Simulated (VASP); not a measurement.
# Bi5Au (P1) in VASP: single point with PBE

Aim: the single point of Bi5Au with PBE.

Program: VASP 6.6.1. These are calculated values, not measurements. Logs are shortened: lines on timing, memory, paths and dates and some standing lists are left out, and cuts for length are marked.

**1. The cell of the first run**

The typed cell holds 12 atoms: a = 6.322 Å, b = 6.351 Å, c = 9.630 Å, α = 95.05°, β = 93.59°, γ = 92.49°.

**2. Single point, PBE**

The input, INCAR:

```
ALGO = Normal
EDIFF = 1E-7
ENCUT = 520
GGA = PE
ISIF = 2
ISMEAR = 0
ISYM = 0
LASPH = True
LCHARG = False
LREAL = False
LWAVE = False
NBANDS = 98
NELM = 60
PREC = Accurate
SIGMA = 0.1
```

The input, KPOINTS:

```
Automatic mesh
0
Gamma
  2 2 2
  0.5 0.5 0.5
```

The input, POSCAR:

```
Bi5Au
1.0
   -4.3601143437     -3.4484665743      3.0101402175
   -4.3876674628      3.0879168728     -3.3982430382
    1.6254560600     -6.7626649370     -6.6597765137
Au Bi
2 10
Direct
    0.3352532462      0.2191448234      0.7770971421
    0.4963205293      0.6090758168      0.8896180815
    0.7413119081      0.7548639229      0.6469279981
    0.2412190182      0.7963839874      0.6569064556
    0.7708197036      0.2641911875      0.6821882458
    0.6710258517      0.6769019579      0.3006366066
    0.1725706721      0.6435230945      0.3191316187
    0.6590680234      0.1855434158      0.3477067395
    0.1605553459      0.1520748131      0.3659392893
    0.0605478417      0.5646612972      0.9846538464
    0.5899026050      1.0318861436      0.0099620860
    1.0898085342      1.0739137718      0.0197078544
```

Potentials or basis: VASP PAW PBE potentials, release 64 (Au, Bi_d).

Started as:

```console
cat potpaw_PBE.64/Au/POTCAR potpaw_PBE.64/Bi_d/POTCAR > POTCAR
mpirun -np 1 vasp_std > vasp.out
```

OUTCAR:

```text
EDIFF = 1E-7
   ENCUT = 520
   GGA = PE
   ISIF = 2
   ISMEAR = 0
   ISYM = 0
   LASPH = True
   LREAL = False
   NELM = 60
   PREC = Accurate

 ion  position               nearest neighbor table
   1  0.335  0.219  0.777-   2 2.74   4 2.85   5 2.97  11 3.04  12 3.07  10 3.44   5 3.66
   2  0.496  0.609  0.890-   1 2.74  11 2.85  10 2.97   4 3.04   3 3.07   5 3.43  10 3.66
   3  0.741  0.755  0.647-   2 3.07   4 3.15   5 3.18   4 3.19   5 3.22   6 3.33
   4  0.241  0.796  0.657-   1 2.85   2 3.04   3 3.15   3 3.19   7 3.31   9 3.77  10 3.81
   5  0.771  0.264  0.682-   1 2.97   3 3.18   3 3.22   8 3.24   2 3.43   1 3.66  10 3.68  11 3.82

   6  0.671  0.677  0.301-   7 3.17   7 3.18   8 3.19   8 3.23   3 3.33  11 3.77
   7  0.173  0.644  0.319-   6 3.17   6 3.18   9 3.19   9 3.23  10 3.24   4 3.31
   8  0.659  0.186  0.348-   9 3.17   9 3.18   6 3.19   6 3.23   5 3.24  11 3.31
   9  0.161  0.152  0.366-   8 3.17   8 3.18   7 3.19   7 3.23  12 3.33   4 3.77
  10  0.061  0.565  0.985-   2 2.97  12 3.18  12 3.22   7 3.24   1 3.44   2 3.66   5 3.68   4 3.81

  11  0.590  0.032  0.010-   2 2.85   1 3.04  12 3.15  12 3.19   8 3.31   6 3.77   5 3.82
  12  0.090  0.074  0.020-   1 3.07  11 3.15  10 3.18  11 3.19  10 3.22   9 3.33

IMPORTANT INFORMATION: All symmetrisations will be switched off!
NOSYMM: (Re-)initialisation of all symmetry stuff for point group C_1.

----------------------------------------------------------------------------------------

                                     Primitive cell

  volume of cell :     383.8903

  direct lattice vectors                    reciprocal lattice vectors
    -4.360114344 -3.448466574  3.010140218    -0.113433496 -0.090506539  0.064219007
    -4.387667463  3.087916873 -3.398243038    -0.112851484  0.062894370 -0.091409775
     1.625456060 -6.762664937 -6.659776514     0.006313431 -0.073000607 -0.074485856

  length of vectors
     6.321666152  6.350977257  9.629556982     0.158690492  0.158262144  0.104484883

  position of ions in fractional coordinates (direct lattice)
     0.335253246  0.219144823  0.777097142
     0.496320529  0.609075817  0.889618081
     0.741311908  0.754863923  0.646927998
     0.241219018  0.796383987  0.656906456
     0.770819704  0.264191188  0.682188246
     0.671025852  0.676901958  0.300636607
     0.172570672  0.643523094  0.319131619
     0.659068023  0.185543416  0.347706739
     0.160555346  0.152074813  0.365939289
     0.060547842  0.564661297  0.984653846
     0.589902605  0.031886144  0.009962086
     0.089808534  0.073913772  0.019707854

  ion indices of the primitive-cell ions
   primitive index   ion index
                 1           1
                 2           2
                 3           3
                 4           4
                 5           5
                 6           6
                 7           7
                 8           8
                 9           9
                10          10
                11          11
                12          12

----------------------------------------------------------------------------------------

 KPOINTS: Automatic mesh

Automatic generation of k-mesh.
 Grid dimensions read from file:
 generate k-points for:    2    2    2

 Generating k-lattice:

  Cartesian coordinates                     Fractional coordinates (reciprocal lattice)
    -0.056716748 -0.045253269  0.032109503     0.500000000 -0.000000000 -0.000000000
    -0.056425742  0.031447185 -0.045704888    -0.000000000  0.500000000  0.000000000
     0.003156716 -0.036500303 -0.037242928     0.000000000 -0.000000000  0.500000000

  Length of vectors
     0.079345246  0.079131072  0.052242441

  Shift w.r.t. Gamma in fractional coordinates (k-lattice)
     0.500000000  0.500000000  0.500000000

 Subroutine IBZKPT returns following result:
 ===========================================

 Found      4 irreducible k-points:

 Following reciprocal coordinates:
            Coordinates               Weight
  0.250000  0.250000  0.250000      2.000000
 -0.250000  0.250000  0.250000      2.000000
  0.250000 -0.250000  0.250000      2.000000
 -0.250000 -0.250000  0.250000      2.000000
   k-points           NKPTS =      4   k-points in BZ     NKDIM =      4   number of bands    NBANDS=     98
   number of dos      NEDOS =    301   number of ions     NIONS =     12
   total plane-waves  NPLWV = 165888
   dimension x,y,z NGX =    48 NGY =   48 NGZ =   72
   dimension x,y,z NGXF=    96 NGYF=   96 NGZF=  144
   ions per type =               2  10
   NGX,Y,Z   is equivalent  to a cutoff of  12.62, 12.56, 12.43 a.u.
   NGXF,Y,Z  is equivalent  to a cutoff of  25.25, 25.13, 24.86 a.u.
 SYSTEM =  unknown system
   PREC   = accura    normal or accurate (medium, high low for compatibility)
   ISTART =      0    job   : 0-new  1-cont  2-samecut
   ICHARG =      2    charge: 1-file 2-atom 10-const
   ISPIN  =      1    spin polarized calculation?
   LNONCOLLINEAR =      F non collinear calculations
   LSORBIT =      F    spin-orbit coupling
   LASPH  =      T    aspherical Exc in radial PAW
   ENCUT  =  520.0 eV  38.22 Ry    6.18 a.u.  11.75 11.81 17.90*2*pi/ulx,y,z
   NELM   =     60;   NELMIN=  2; NELMDL= -5     # of ELM steps
   EDIFF  = 0.1E-06   stopping-criterion for ELM
   LREAL  =      F    real-space projection
   EDIFFG = 0.1E-05   stopping-criterion for IOM
   NSW    =      0    number of steps for IOM
   IBRION =     -1    ionic relax: 0-MD 1-quasi-New 2-CG
   NFREE  =      0    steps in history (QN), initial steepest desc. (CG)
   ISIF   =      2    stress and relaxation
   ISYM   =      0    0-nonsym 1-usesym 2-fastsym
   POTIM  = 0.5000    time-step for ionic-motion
   TEBEG  =    0.0;   TEEND  =   0.0 temperature during run
   PSTRESS=    0.0 pullay stress
   NELECT =     172.0000    total number of electrons
   NUPDOWN=      -1.0000    fix difference up-down
   EMIN   =  10.00;   EMAX   =-10.00  energy-range for DOS
   EFERMI =   0.00;   METHOD = LEGACY
   ISMEAR =     0;   SIGMA  =   0.10  broadening in eV -4-tet -1-fermi 0-gaus
   EFERMI_NEDOS =   21; number of points for ismear=-14 and -15
   IALGO  =     38    algorithm
   IMIX   =      4    mixing-type and parameters
     AMIX     =   0.40;   BMIX     =  1.00
     AMIX_MAG =   1.60;   BMIX_MAG =  1.00
  volume/ion in A,a.u.               =      31.99       215.88
  Fermi-wavevector in a.u.,A,eV,Ry     =   1.252704  2.367268 21.351193  1.569268
  Thomas-Fermi vector in A             =   2.386592
   LORBIT       =      0    0 simple, 1 ext, 2 COOP (PROOUT), +10 PAW based schemes
   GGA     = PE    functional components
   LHFCALC =     F    Hartree Fock is set to
   AEXX    =    0.0000 exact exchange contribution
   IVDW    =     0    specifies the selected vdW correction
   LEPSILON=     F    determine dielectric tensor
   LRPA    =     F    only Hartree local field effects (RPA)
 non-spin polarized calculation
 Gauss-broadening in eV      SIGMA  =   0.10
  energy-cutoff  :      520.00
  volume of cell :      383.89
 maximum number of plane-waves:     10341
 NGX is ok and might be reduce to    48

 number of electron     172.0000016 magnetization

 Free energy of the ion-electron system (eV)
  ---------------------------------------------------
  ext. energy  EPLUGINS =         0.00000000
  ---------------------------------------------------
  free energy    TOTEN  =       -46.56525374 eV

  energy without entropy =      -46.56428636  energy(sigma->0) =      -46.56477005

 E-fermi :   6.5916     XC(G=0):  -9.8868

 val. band max:        6.4054852209   @ k =   0.2500  -0.2500   0.2500
 cond. band min:       6.7756727641   @ k =   0.2500   0.2500   0.2500
 fundamental gap:      0.3701875432
 Fermi energy:         6.5916314888

 k-point     1 :       0.2500    0.2500    0.2500
  band No.  band energies     occupation
      1     -16.3485      2.00000
      2     -16.3474      2.00000
      3     -16.3036      2.00000
      4     -16.2935      2.00000
      5     -16.2741      2.00000
      6     -16.2682      2.00000
[... 90 lines left out ...]
     97       9.8618      0.00000
     98       9.9490      0.00000

 k-point     2 :      -0.2500    0.2500    0.2500
  band No.  band energies     occupation
      1     -16.3527      2.00000
      2     -16.3478      2.00000
      3     -16.3009      2.00000
      4     -16.2939      2.00000
      5     -16.2731      2.00000
      6     -16.2673      2.00000
[... 90 lines left out ...]
     97       9.5539      0.00000
     98       9.9687      0.00000

 k-point     3 :       0.2500   -0.2500    0.2500
  band No.  band energies     occupation
      1     -16.3535      2.00000
      2     -16.3476      2.00000
      3     -16.3006      2.00000
      4     -16.2922      2.00000
      5     -16.2728      2.00000
      6     -16.2688      2.00000
[... 90 lines left out ...]
     97       9.7403      0.00000
     98       9.8232      0.00000

 k-point     4 :      -0.2500   -0.2500    0.2500
  band No.  band energies     occupation
      1     -16.3514      2.00000
      2     -16.3445      2.00000
      3     -16.3030      2.00000
      4     -16.2949      2.00000
      5     -16.2721      2.00000
      6     -16.2694      2.00000
[... 90 lines left out ...]
     97       9.5029      0.00000
     98      10.1700      0.00000

------------------------ aborting loop because EDIFF is reached ----------------------------------------

  FORCE on cell =-STRESS in cart. coord.  units (eV):
  Direction    XX          YY          ZZ          XY          YZ          ZX
  --------------------------------------------------------------------------------------
  -------------------------------------------------------------------------------------
  Total       -0.1611614     -0.1941038     -0.1343669     -0.0079176     -0.0530924      0.1043196
  in kB       -0.6726119     -0.8100979     -0.5607840     -0.0330445     -0.2215828      0.4353811
  external PRESSURE =      -0.6811646 kB  Pullay stress =       0.0000000 kB

 VOLUME and BASIS-vectors are now :
 -----------------------------------------------------------------------------
  energy-cutoff  :      520.00
  volume of cell :      383.89
      direct lattice vectors                 reciprocal lattice vectors
    -4.360114344 -3.448466574  3.010140218    -0.113433496 -0.090506539  0.064219007
    -4.387667463  3.087916873 -3.398243038    -0.112851484  0.062894370 -0.091409775
     1.625456060 -6.762664937 -6.659776514     0.006313431 -0.073000607 -0.074485856

 POSITION                                       TOTAL-FORCE (eV/Angst)
 -----------------------------------------------------------------------------------
     -1.16014     -5.73466     -4.91084         0.025872      0.007884      0.018793
     -3.39040     -5.84696     -6.50045        -0.025421     -0.007218     -0.019706
     -5.49274     -4.60039     -4.64215        -0.012128     -0.002569     -0.017276
     -3.47824     -2.81511     -6.35505         0.010688      0.011382     -0.007370
     -3.41118     -6.45576     -3.12073         0.012740      0.002070      0.006551
     -5.40710     -2.25690     -2.28257        -0.000836      0.001802     -0.011196
     -3.05726     -0.76614     -3.79273        -0.013306      0.004347     -0.001143
     -3.12253     -4.05126     -0.96228         0.014335     -0.002116      0.003340
     -0.77248     -2.55880     -2.47057         0.000623     -0.004184      0.008774
     -1.14103     -5.12405     -8.29417        -0.013729     -0.001860     -0.005869
     -2.69576     -2.00317      1.60099        -0.011726     -0.010455      0.008226
     -0.68385     -0.21474     -0.11209         0.012887      0.000917      0.016875
 -----------------------------------------------------------------------------------
    total drift:                               -0.000141      0.000916     -0.000828

  FREE ENERGIE OF THE ION-ELECTRON SYSTEM (eV)
  ---------------------------------------------------
  free  energy   TOTEN  =       -46.5652537430 eV

  energy  without entropy=      -46.5642863575  energy(sigma->0) =      -46.56477005
```

Run time: 5.6 min. Hardware: 1 thread of Intel Xeon Platinum 8488C (Sapphire Rapids), shared host; peak memory 0.45 GiB.

What came out:

| Property | Result |
| --- | --- |
| Free energy | -46.5653 eV |
| Pressure | -0.1 GPa |
| Largest force | 0.033 eV/Å |
| Band gap on the k mesh | 0.37 eV (least direct gap 0.42 eV) |

Forces on the atoms (eV/Å):
```
Au   0.026  0.008  0.019
Au  -0.025 -0.007 -0.020
Bi  -0.012 -0.003 -0.017
Bi   0.011  0.011 -0.007
Bi   0.013  0.002  0.007
Bi  -0.001  0.002 -0.011
Bi  -0.013  0.004 -0.001
Bi   0.014 -0.002  0.003
Bi   0.001 -0.004  0.009
Bi  -0.014 -0.002 -0.006
Bi  -0.012 -0.010  0.008
Bi   0.013  0.001  0.017
```

Levels at points of the mesh, in eV from the valence-band top:
| k point | band 84 | band 85 | band 86 | band 87 | band 88 | band 89 |
| --- | --- | --- | --- | --- | --- | --- |
| (0.25, 0.25, 0.25) | -0.79 | -0.29 | -0.05 | 0.37 | 0.91 | 1.36 |

Caveat: spin-orbit coupling is left out, which moves the levels of the heavy elements; a shifted mesh leaves out Γ, where band edges can lie.
